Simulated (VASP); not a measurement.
# MnO (I4/mmm) in VASP: notebook, part 2 of 2

VASP 6.6.1. The steps go on from the part before.

### Step 3. Single point, PBE, collinear spin, ferromagnetic start (zz strain of -2 %)

The input, INCAR:

```
ALGO = Normal
EDIFF = 1E-7
ENCUT = 520
GGA = PE
ISIF = 2
ISMEAR = -1
ISPIN = 2
LASPH = True
LCHARG = False
LMAXMIX = 4
LORBIT = 11
LREAL = False
LWAVE = False
MAGMOM = 4 0
NBANDS = 20
NELM = 150
PREC = Accurate
SIGMA = 0.05
```

The input, KPOINTS:

```
k-points
0
Gamma
  16 16 16
```

The input, POSCAR:

```
MnO
1.0
    0.0000000000      2.2220000000      2.1775600000
    2.2220000000      0.0000000000      2.1775600000
    2.2220000000      2.2220000000      0.0000000000
Mn O
1 1
Direct
    0.0000000000      0.0000000000      0.0000000000
    0.5000000000      0.5000000000      0.5000000000
```

Potentials or basis: VASP PAW PBE potentials, release 64 (Mn_pv, O).

Command:

```
$ cat potpaw_PBE.64/Mn_pv/POTCAR potpaw_PBE.64/O/POTCAR > POTCAR
$ mpirun -np 1 vasp_std > vasp.out
```

OUTCAR:

```text
EDIFF = 1E-7
   ENCUT = 520
   GGA = PE
   ISIF = 2
   ISMEAR = -1
   ISPIN = 2
   LASPH = True
   LORBIT = 11
   LREAL = False
   NELM = 150
   PREC = Accurate

 ion  position               nearest neighbor table
   1  0.000  0.000  0.000-   2 2.18   2 2.18   2 2.22   2 2.22   2 2.22   2 2.22
   2  0.500  0.500  0.500-   1 2.18   1 2.18   1 2.22   1 2.22   1 2.22   1 2.22

  LATTYP: Found a body centered tetragonal cell.
 ALAT       =     3.1423825356
 C/A-ratio  =     1.3859292911

  Lattice vectors:
[... 1319 lines left out ...]
  external PRESSURE =      23.5556767 kB  Pullay stress =       0.0000000 kB

 VOLUME and BASIS-vectors are now :
 -----------------------------------------------------------------------------
  energy-cutoff  :      520.00
  volume of cell :       21.50
      direct lattice vectors                 reciprocal lattice vectors
     0.000000000  2.222000000  2.177560000    -0.225022502  0.225022502  0.229614798
     2.222000000  0.000000000  2.177560000     0.225022502 -0.225022502  0.229614798
     2.222000000  2.222000000  0.000000000     0.225022502  0.225022502 -0.229614798

 POSITION                                       TOTAL-FORCE (eV/Angst)
 -----------------------------------------------------------------------------------
      0.00000      0.00000      0.00000         0.000000      0.000000      0.000000
      2.22200      2.22200      2.17756        -0.000000      0.000000      0.000000
 -----------------------------------------------------------------------------------
    total drift:                                0.000000     -0.000000     -0.000000

  FREE ENERGIE OF THE ION-ELECTRON SYSTEM (eV)
  ---------------------------------------------------
  free  energy   TOTEN  =       -16.4025422387 eV

  energy  without entropy=      -16.3946707404  energy(sigma->0) =      -16.39860649

 total charge

# of ion       s       p       d       tot
------------------------------------------
    1        0.206   6.183   4.989  11.378
    2        1.562   3.422   0.000   4.984
--------------------------------------------------
tot          1.768   9.605   4.989  16.362

 magnetization (x)

# of ion       s       p       d       tot
------------------------------------------
    1        0.034   0.026   4.221   4.281
    2        0.031   0.167   0.000   0.197
--------------------------------------------------
tot          0.065   0.193   4.221   4.478
```

OSZICAR:

```text
N       E                     dE             d eps       ncg     rms          rms(c)
DAV:   1     0.169241271738E+03    0.16924E+03   -0.10371E+04 28100   0.113E+03
DAV:   2    -0.102833777785E+02   -0.17952E+03   -0.16713E+03 28616   0.327E+02
DAV:   3    -0.186409533022E+02   -0.83576E+01   -0.82618E+01 31648   0.763E+01
DAV:   4    -0.187018469719E+02   -0.60894E-01   -0.60879E-01 31924   0.671E+00
DAV:   5    -0.187023664933E+02   -0.51952E-03   -0.51951E-03 31468   0.619E-01    0.141E+01
DAV:   6    -0.167075223480E+02    0.19948E+01   -0.95184E+00 38280   0.343E+01    0.132E+01
DAV:   7    -0.164144554442E+02    0.29307E+00   -0.12327E+00 32052   0.160E+01    0.796E+00
DAV:   8    -0.164134062175E+02    0.10492E-02   -0.11160E-01 31028   0.247E+00    0.474E+00
DAV:   9    -0.163998070943E+02    0.13599E-01   -0.34345E-02 30068   0.200E+00    0.114E+00
DAV:  10    -0.164021622498E+02   -0.23552E-02   -0.64593E-03 30360   0.938E-01    0.236E-01
DAV:  11    -0.164024832417E+02   -0.32099E-03   -0.94776E-04 32216   0.283E-01    0.924E-02
DAV:  12    -0.164025276241E+02   -0.44382E-04   -0.36662E-05 30948   0.733E-02    0.301E-02
DAV:  13    -0.164025353539E+02   -0.77298E-05   -0.59073E-06 32136   0.220E-02    0.305E-02
DAV:  14    -0.164025421979E+02   -0.68440E-05   -0.55649E-06 30848   0.187E-02    0.637E-03
DAV:  15    -0.164025422387E+02   -0.40781E-07   -0.22051E-07 31964   0.421E-03
   1 F= -.16402542E+02 E0= -.16398606E+02  d E =-.787150E-02  mag=     4.7054
```

Run time: 2.2 min. Hardware: 1 thread of Intel Xeon Platinum 8559C (Emerald Rapids), shared host; peak memory 0.32 GiB.

What came out:

* Free energy: -16.4025 eV
* Pressure: 2.4 GPa
* Net moment: 4.71 μB per cell
* Site moments: Mn +4.28; O +0.20 μB
* Valence electrons inside the program's atomic spheres: Mn 11.38; O 4.98

Caveat: the cell differs from its parent crystal (zz strain of -2 %); a cell with one magnetic atom can't hold antiferromagnetic order, which such compounds often take.
